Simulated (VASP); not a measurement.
# BN: single point with LDA

The system is BN.

```
B N
1.0
     2.52311    0.00000    0.00000
    -1.26155    2.18507    0.00000
     0.00000    0.00000    4.17527
B N
2 2
Direct
  0.33333 0.66667 0.99985
  0.66667 0.33333 0.49985
  0.33333 0.66667 0.37415
  0.66667 0.33333 0.87415
```

```
Program             : VASP 6.6.1
Task                : single point
Functional          : LDA
Potentials or basis : VASP PAW LDA potentials, release 64 (B, N)
Cutoff              : 600 eV
k mesh              : 9 × 9 × 6
Occupations         : gaussian, width 0.1 eV
Spin                : no spin polarisation
```

```yaml
Pressure: 0.7 GPa
Largest_force: 0.009 eV/Å
Band_gap_on_the_k_mesh: 4.90 eV (least direct gap 8.27 eV)
```

Forces in eV/Å, atoms in the order of the input:
```
B    0.000  0.000 -0.009
B    0.000  0.000 -0.009
N    0.000  0.000  0.009
N    0.000  0.000  0.009
```

Levels at points of the mesh, in eV from the valence-band top:
```csv
k point,band 5,band 6,band 7,band 8,band 9,band 10,band 11,band 12
"(0.00, 0.00, 0.00)",-2.19,-0.30,0.00,0.00,8.34,8.34,8.63,9.93
"(0.00, 0.00, 0.50)",-1.21,-1.21,-1.21,-1.21,9.70,9.70,9.93,9.93
```

Wall time 30 s on 1 thread of Intel Xeon 8259CL, on a shared host, peak memory 0.13 GiB.

A k mesh can miss the band edges.
